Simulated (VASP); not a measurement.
Set up this calculation in VASP 6.6.1, as the native input.

```yaml
Task: relaxation of cell and atoms
Functional: PBEsol
Potentials_or_basis: VASP PAW PBE potentials, release 64 (Ca_sv)
Cutoff: 600 eV
k_mesh: 12 × 12 × 12
Occupations: gaussian, width 0.1 eV
Spin: no spin polarisation
Dipole_correction: no
Further_INCAR_settings: ALGO = Fast; EDIFF = 1e-06; IBRION = 2; EDIFFG = -0.01; NSW = 100; ISIF = 3
```

The structure of Ca lies in POSCAR:

```
Ca
1.0
    0.0000000000      4.2186036771      4.2186036771
    4.2186036771      0.0000000000      4.2186036771
    4.2186036771      4.2186036771      0.0000000000
Ca
2
Direct
    0.5000000000      0.5000000000      0.5000000000
    0.7500000000      0.7500000000      0.7500000000
```

This isn't the form of Ca at room conditions, which is fcc.

These files were run (other wordings do the same):

INCAR

```
PREC = Accurate
ENCUT = 600
EDIFF = 1E-6
ISMEAR = 0
SIGMA = 0.1
LREAL = F
LASPH = T
NELM = 100
ALGO = Fast
ISIF = 3
LWAVE = F
LCHARG = F
GGA = PS
IBRION = 2
NSW = 100
EDIFFG = -0.01
```

KPOINTS

```
regular mesh
0
Gamma
  12 12 12
```

Potentials or basis: VASP PAW PBE potentials, release 64 (Ca_sv).

Command:

```console
$ cat potpaw_PBE.64/Ca_sv/POTCAR > POTCAR
$ mpirun -np 1 vasp_std > vasp.out
```

Results of the run:

* Pressure after relaxing: 0.0 GPa
* Band gap on the k mesh: zero (bands 10 and 11 overlap by 0.82 eV)

Caveat: the relaxation stopped at its first step, so nothing moved; the PAW data sets were made with another functional, which shifts forces and pressure a little.

Wall time 110 s on 1 thread of Intel(R) Xeon(R) 6975P-C (Granite Rapids), with other jobs on the host, peak memory 0.41 GiB.
